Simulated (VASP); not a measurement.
A run of VASP 6.6.1 is set up as follows.

Contents of INCAR:

```
SYSTEM = AlAs
PREC     = Accurate       ! precision mode
ENCUT    = 500            ! plane-wave cutoff, eV
EDIFF    = 1E-6           ! SCF threshold, eV
ISMEAR   = 0              ! smearing method
SIGMA    = 0.01           ! smearing width, eV
LREAL    = .FALSE.        ! projectors in reciprocal space
LASPH    = .TRUE.         ! aspherical terms in the spheres
NELM     = 120            ! most SCF steps
ALGO     = Normal         ! electronic algorithm
ISIF     = 2              ! what is computed and relaxed
LWAVE    = .FALSE.        ! write WAVECAR
LCHARG   = .TRUE.         ! write CHGCAR
LELF     = .TRUE.         ! ELF
LVHAR    = .TRUE.       
NBANDS   = 11             ! bands
GGA_COMPAT= .FALSE.
```

File KPOINTS:

```
regular mesh
0
G
  2 2 2
  0 0 0
```

File POSCAR:

```
AlAs
1.0
    0.0000000000      2.8389246373      2.8389246373
    2.8389246373      0.0000000000      2.8389246373
    2.8389246373      2.8389246373      0.0000000000
Al As
1 1
Direct
    0.0000000000      0.0000000000      0.0000000000
    0.2500000000      0.2500000000      0.2500000000
```

Potentials or basis: VASP PAW LDA potentials, release 64 (Al, As).

Command:

```console
$ cat potpaw_LDA.64/Al/POTCAR potpaw_LDA.64/As/POTCAR > POTCAR
$ mpirun -np 1 vasp_std > vasp.out
```

Q: Predict the band gap on the k mesh.

A: 1.05 eV (least direct gap 1.69 eV).

Q: What does it give for the pressure?

A: 3.4 GPa.

Caveat: the k points lie up to 0.96 Å⁻¹ apart. A k mesh can miss the band edges.

The LDA single point behind this (2 atoms in its input) needed 3.7 s of wall time on one MPI rank of Intel Xeon 6975P-C (Granite Rapids). The host was shared, so the time is rough.
